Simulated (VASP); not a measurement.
# Zr7Ge (Im-3m) in VASP: single point with PBE

Aim: the single point of Zr7Ge with PBE.

Everything below comes from runs of VASP 6.6.1. Logs are shortened: lines on timing, memory, paths and dates and some standing lists are left out, and cuts for length are marked.

## 1. The cell of the first run

It takes space group Im-3m (No. 229, cubic). Conventional cell: a = 7.034 Å, b = 7.034 Å, c = 7.034 Å, α = 90.00°, β = 90.00°, γ = 90.00°. Zr (site symmetry 4/mmm) has 12 Zr at 3.05 to 3.52 Å and 2 Ge at 3.52 Å within 4.0 Å. Within 4.0 Å of Zr (site symmetry -3m) lie 12 Zr at 3.05 to 3.52 Å and 2 Ge at 3.05 Å. Ge (site symmetry m-3m) has 14 Zr at 3.05 to 3.52 Å within 4.0 Å.

## 2. Single point, PBE

INCAR reads:

```
PREC = Accurate
ENCUT = 500
EDIFF = 1E-6
ISMEAR = 0
SIGMA = 0.2
LREAL = False
LASPH = True
NELM = 120
ALGO = Normal
ISIF = 2
LWAVE = False
LCHARG = True
GGA = PE
LELF = True
LVHAR = True
NBANDS = 59
GGA_COMPAT = False
```

KPOINTS reads:

```
regular mesh
0
Gamma
  3 3 3
```

POSCAR reads:

```
Zr7Ge
1.0
   -3.5171622740      3.5171622740      3.5171622740
    3.5171622740     -3.5171622740      3.5171622740
    3.5171622740      3.5171622740     -3.5171622740
Zr Ge
7 1
Direct
    0.0000000000      0.5000000000      0.5000000000
    0.5000000000      0.5000000000      0.5000000000
    0.5000000000      0.0000000000      0.5000000000
    0.0000000000      0.5000000000      0.0000000000
    0.5000000000      0.5000000000      0.0000000000
    0.5000000000      0.0000000000      0.0000000000
    0.0000000000      0.0000000000      0.5000000000
    0.0000000000      0.0000000000      0.0000000000
```

Potentials or basis: VASP PAW PBE potentials, release 64 (Zr_sv, Ge_d).

Run with:

```
$ cat potpaw_PBE.64/Zr_sv/POTCAR potpaw_PBE.64/Ge_d/POTCAR > POTCAR
$ mpirun -np 1 vasp_std > vasp.out
```

OUTCAR:

```text
PREC = Accurate
   ENCUT = 500
   EDIFF = 1E-6
   ISMEAR = 0
   LREAL = False
   LASPH = True
   NELM = 120
   ISIF = 2
   GGA = PE

 ion  position               nearest neighbor table
   1  0.000  0.500  0.500-   2 3.05   4 3.05   6 3.05   7 3.05   4 3.05   7 3.05   2 3.05   6 3.05
                             3 3.52   5 3.52   3 3.52   5 3.52
   2  0.500  0.500  0.500-   1 3.05   3 3.05   5 3.05   8 3.05   5 3.05   3 3.05   1 3.05   8 3.05
                             7 3.52   6 3.52   4 3.52   4 3.52   7 3.52   6 3.52
   3  0.500  0.000  0.500-   2 3.05   4 3.05   6 3.05   7 3.05   6 3.05   2 3.05   7 3.05   4 3.05
                             5 3.52   1 3.52   1 3.52   5 3.52
   4  0.000  0.500  0.000-   1 3.05   3 3.05   5 3.05   8 3.05   1 3.05   8 3.05   5 3.05   3 3.05
                             7 3.52   7 3.52   2 3.52   2 3.52   6 3.52   6 3.52
   5  0.500  0.500  0.000-   2 3.05   4 3.05   6 3.05   7 3.05   2 3.05   6 3.05   4 3.05   7 3.05
                             3 3.52   3 3.52   1 3.52   1 3.52
   6  0.500  0.000  0.000-   1 3.05   3 3.05   5 3.05   8 3.05   3 3.05   5 3.05   8 3.05   1 3.05
                             7 3.52   2 3.52   4 3.52   7 3.52   4 3.52   2 3.52
   7  0.000  0.000  0.500-   1 3.05   3 3.05   5 3.05   8 3.05   8 3.05   1 3.05   3 3.05   5 3.05
                             6 3.52   4 3.52   4 3.52   6 3.52   2 3.52   2 3.52
   8  0.000  0.000  0.000-   2 3.05   4 3.05   6 3.05   7 3.05   7 3.05   4 3.05   6 3.05   2 3.05

  LATTYP: Found a body centered cubic cell.
 ALAT       =     7.0343245480

  Lattice vectors:

 A1 = (  -3.5171622740,   3.5171622740,   3.5171622740)
 A2 = (   3.5171622740,  -3.5171622740,   3.5171622740)
 A3 = (   3.5171622740,   3.5171622740,  -3.5171622740)

Analysis of symmetry for initial positions (statically):
=====================================================================
 Subroutine PRICEL returns:
 Original cell was already a primitive cell.

 Routine SETGRP: Setting up the symmetry group for a
 body centered cubic supercell.

 Subroutine GETGRP returns: Found 48 space group operations
 (whereof 48 operations were pure point group operations)
 out of a pool of 48 trial point group operations.

The static configuration has the point symmetry O_h .

Analysis of symmetry for dynamics (positions and initial velocities):
=====================================================================
 Subroutine PRICEL returns:
 Original cell was already a primitive cell.

 Routine SETGRP: Setting up the symmetry group for a
 body centered cubic supercell.

 Subroutine GETGRP returns: Found 48 space group operations
 (whereof 48 operations were pure point group operations)
 out of a pool of 48 trial point group operations.

The dynamic configuration has the point symmetry O_h .

 Subroutine INISYM returns: Found 48 space group operations
 (whereof 48 operations are pure point group operations),
 and found     1 'primitive' translations

----------------------------------------------------------------------------------------

                                     Primitive cell

  volume of cell :     174.0352

  direct lattice vectors                    reciprocal lattice vectors
    -3.517162274  3.517162274  3.517162274     0.000000000  0.142160060  0.142160060
     3.517162274 -3.517162274  3.517162274     0.142160060  0.000000000  0.142160060
     3.517162274  3.517162274 -3.517162274     0.142160060  0.142160060  0.000000000

  length of vectors
     6.091903757  6.091903757  6.091903757     0.201044685  0.201044685  0.201044685

  position of ions in fractional coordinates (direct lattice)
     0.000000000  0.500000000  0.500000000
     0.500000000  0.500000000  0.500000000
     0.500000000  0.000000000  0.500000000
     0.000000000  0.500000000  0.000000000
     0.500000000  0.500000000  0.000000000
     0.500000000  0.000000000  0.000000000
     0.000000000  0.000000000  0.500000000
     0.000000000  0.000000000  0.000000000

  ion indices of the primitive-cell ions
   primitive index   ion index
                 1           1
                 2           2
                 3           3
                 4           4
                 5           5
                 6           6
                 7           7
                 8           8

----------------------------------------------------------------------------------------

 KPOINTS: regular mesh

Automatic generation of k-mesh.
 Grid dimensions read from file:
 generate k-points for:    3    3    3

 Generating k-lattice:

  Cartesian coordinates                     Fractional coordinates (reciprocal lattice)
     0.000000000  0.047386687  0.047386687     0.333333333  0.000000000  0.000000000
     0.047386687  0.000000000  0.047386687     0.000000000  0.333333333  0.000000000
     0.047386687  0.047386687  0.000000000     0.000000000  0.000000000  0.333333333

  Length of vectors
     0.067014895  0.067014895  0.067014895

  Shift w.r.t. Gamma in fractional coordinates (k-lattice)
     0.000000000  0.000000000  0.000000000

 Subroutine IBZKPT returns following result:
 ===========================================

 Found      4 irreducible k-points:

 Following reciprocal coordinates:
            Coordinates               Weight
  0.000000  0.000000  0.000000      1.000000
  0.333333  0.000000  0.000000     12.000000
  0.333333  0.333333  0.000000      8.000000
 -0.333333  0.333333  0.333333      6.000000
   k-points           NKPTS =      4   k-points in BZ     NKDIM =      4   number of bands    NBANDS=     59
   number of dos      NEDOS =    301   number of ions     NIONS =      8
   total plane-waves  NPLWV = 110592
   dimension x,y,z NGX =    48 NGY =   48 NGZ =   48
   dimension x,y,z NGXF=    96 NGYF=   96 NGZF=   96
   ions per type =               7   1
   NGX,Y,Z   is equivalent  to a cutoff of  13.10, 13.10, 13.10 a.u.
   NGXF,Y,Z  is equivalent  to a cutoff of  26.20, 26.20, 26.20 a.u.
 SYSTEM =  unknown system
   PREC   = accura    normal or accurate (medium, high low for compatibility)
   ISTART =      0    job   : 0-new  1-cont  2-samecut
   ICHARG =      2    charge: 1-file 2-atom 10-const
   ISPIN  =      1    spin polarized calculation?
   LNONCOLLINEAR =      F non collinear calculations
   LSORBIT =      F    spin-orbit coupling
   LASPH  =      T    aspherical Exc in radial PAW
   ENCUT  =  500.0 eV  36.75 Ry    6.06 a.u.  11.11 11.11 11.11*2*pi/ulx,y,z
   NELM   =    120;   NELMIN=  2; NELMDL= -5     # of ELM steps
   EDIFF  = 0.1E-05   stopping-criterion for ELM
   LREAL  =      F    real-space projection
   EDIFFG = 0.1E-04   stopping-criterion for IOM
   NSW    =      0    number of steps for IOM
   IBRION =     -1    ionic relax: 0-MD 1-quasi-New 2-CG
   NFREE  =      0    steps in history (QN), initial steepest desc. (CG)
   ISIF   =      2    stress and relaxation
   ISYM   =      2    0-nonsym 1-usesym 2-fastsym
   POTIM  = 0.5000    time-step for ionic-motion
   TEBEG  =    0.0;   TEEND  =   0.0 temperature during run
   PSTRESS=    0.0 pullay stress
   NELECT =      98.0000    total number of electrons
   NUPDOWN=      -1.0000    fix difference up-down
   EMIN   =  10.00;   EMAX   =-10.00  energy-range for DOS
   EFERMI =   0.00;   METHOD = LEGACY
   ISMEAR =     0;   SIGMA  =   0.20  broadening in eV -4-tet -1-fermi 0-gaus
   EFERMI_NEDOS =   21; number of points for ismear=-14 and -15
   IALGO  =     38    algorithm
   IMIX   =      4    mixing-type and parameters
     AMIX     =   0.40;   BMIX     =  1.00
     AMIX_MAG =   1.60;   BMIX_MAG =  1.00
  volume/ion in A,a.u.               =      21.75       146.81
  Fermi-wavevector in a.u.,A,eV,Ry     =   1.351879  2.554681 24.865688  1.827577
  Thomas-Fermi vector in A             =   2.479264
   LORBIT       =      0    0 simple, 1 ext, 2 COOP (PROOUT), +10 PAW based schemes
   GGA     = PE    functional components
   LHFCALC =     F    Hartree Fock is set to
   AEXX    =    0.0000 exact exchange contribution
   IVDW    =     0    specifies the selected vdW correction
   LEPSILON=     F    determine dielectric tensor
   LRPA    =     F    only Hartree local field effects (RPA)
 non-spin polarized calculation
 Gauss-broadening in eV      SIGMA  =   0.20
  energy-cutoff  :      500.00
  volume of cell :      174.04
 maximum number of plane-waves:      4424
 NGX is ok and might be reduce to    48

 number of electron      98.0000013 magnetization

 Free energy of the ion-electron system (eV)
  ---------------------------------------------------
  ext. energy  EPLUGINS =         0.00000000
  ---------------------------------------------------
  free energy    TOTEN  =       -64.69298814 eV

  energy without entropy =      -64.35876367  energy(sigma->0) =      -64.52587590

 E-fermi :   8.9765     XC(G=0): -11.2981

 val. band max:        8.9734428351   @ k =   0.3333   0.3333   0.0000
 cond. band min:       9.0016682919   @ k =   0.3333   0.3333   0.0000
 fundamental gap:      0.0282254568
 Fermi energy:         8.9764916693

 k-point     1 :       0.0000    0.0000    0.0000
  band No.  band energies     occupation
      1     -39.5005      2.00000
      2     -39.3810      2.00000
      3     -39.3810      2.00000
      4     -39.3810      2.00000
      5     -39.2397      2.00000
      6     -39.2397      2.00000
[... 51 lines left out ...]
     58      11.0523      0.00000
     59      12.7605      0.00000

 k-point     2 :       0.3333    0.0000    0.0000
  band No.  band energies     occupation
      1     -39.4631      2.00000
      2     -39.3969      2.00000
      3     -39.3811      2.00000
      4     -39.3811      2.00000
      5     -39.2399      2.00000
      6     -39.2373      2.00000
[... 51 lines left out ...]
     58      11.2313      0.00000
     59      11.7850      0.00000

 k-point     3 :       0.3333    0.3333    0.0000
  band No.  band energies     occupation
      1     -39.4170      2.00000
      2     -39.4170      2.00000
      3     -39.3999      2.00000
      4     -39.3789      2.00000
      5     -39.2313      2.00000
      6     -39.2273      2.00000
[... 51 lines left out ...]
     58      11.3903      0.00000
     59      11.9221      0.00000

 k-point     4 :      -0.3333    0.3333    0.3333
  band No.  band energies     occupation
      1     -39.4311      2.00000
      2     -39.3930      2.00000
      3     -39.3930      2.00000
      4     -39.3695      2.00000
      5     -39.2521      2.00000
      6     -39.2382      2.00000
[... 51 lines left out ...]
     58      10.8682      0.00000
     59      11.2796      0.00000

------------------------ aborting loop because EDIFF is reached ----------------------------------------

  FORCE on cell =-STRESS in cart. coord.  units (eV):
  Direction    XX          YY          ZZ          XY          YZ          ZX
  --------------------------------------------------------------------------------------
  -------------------------------------------------------------------------------------
  Total       -0.0403144     -0.0403144     -0.0403144      0.0000000     -0.0000000      0.0000000
  in kB       -0.3711363     -0.3711363     -0.3711363      0.0000000     -0.0000000      0.0000000
  external PRESSURE =      -0.3711363 kB  Pullay stress =       0.0000000 kB

 VOLUME and BASIS-vectors are now :
 -----------------------------------------------------------------------------
  energy-cutoff  :      500.00
  volume of cell :      174.04
      direct lattice vectors                 reciprocal lattice vectors
    -3.517162274  3.517162274  3.517162274     0.000000000  0.142160060  0.142160060
     3.517162274 -3.517162274  3.517162274     0.142160060  0.000000000  0.142160060
     3.517162274  3.517162274 -3.517162274     0.142160060  0.142160060  0.000000000

 POSITION                                       TOTAL-FORCE (eV/Angst)
 -----------------------------------------------------------------------------------
      3.51716      0.00000      0.00000        -0.000000     -0.000000     -0.000000
      1.75858      1.75858      1.75858        -0.000000     -0.000000     -0.000000
      0.00000      3.51716      0.00000        -0.000000      0.000000      0.000000
      1.75858     -1.75858      1.75858         0.000000      0.000000     -0.000000
      0.00000      0.00000      3.51716         0.000000     -0.000000      0.000000
     -1.75858      1.75858      1.75858        -0.000000     -0.000000     -0.000000
      1.75858      1.75858     -1.75858        -0.000000      0.000000      0.000000
      0.00000      0.00000      0.00000         0.000000      0.000000     -0.000000
 -----------------------------------------------------------------------------------
    total drift:                                0.000000      0.000000     -0.000000

  FREE ENERGIE OF THE ION-ELECTRON SYSTEM (eV)
  ---------------------------------------------------
  free  energy   TOTEN  =       -64.6929881354 eV

  energy  without entropy=      -64.3587636657  energy(sigma->0) =      -64.52587590
```

Wall time 1.8 min (1 thread of Intel Xeon 8481C, shared host); peak memory 0.31 GiB.

Results:

```
Free energy            : -64.6930 eV
Pressure               : 0.0 GPa
Band gap on the k mesh : zero (bands 49 and 50 overlap by 0.06 eV)
```

Levels at points of the mesh, in eV from the Fermi level:
| k point | band 44 | band 45 | band 46 | band 47 | band 48 | band 49 | band 50 | band 51 | band 52 | band 53 |
| --- | --- | --- | --- | --- | --- | --- | --- | --- | --- | --- |
| (0.00, 0.00, 0.00) | -1.16 | -1.16 | -0.84 | -0.84 | -0.84 | 0.05 | 0.05 | 0.05 | 1.60 | 1.91 |

Caveat: the k points lie up to 0.42 Å⁻¹ apart.

The gap in the log of VASP goes by the Fermi energy; the results here count the filled bands.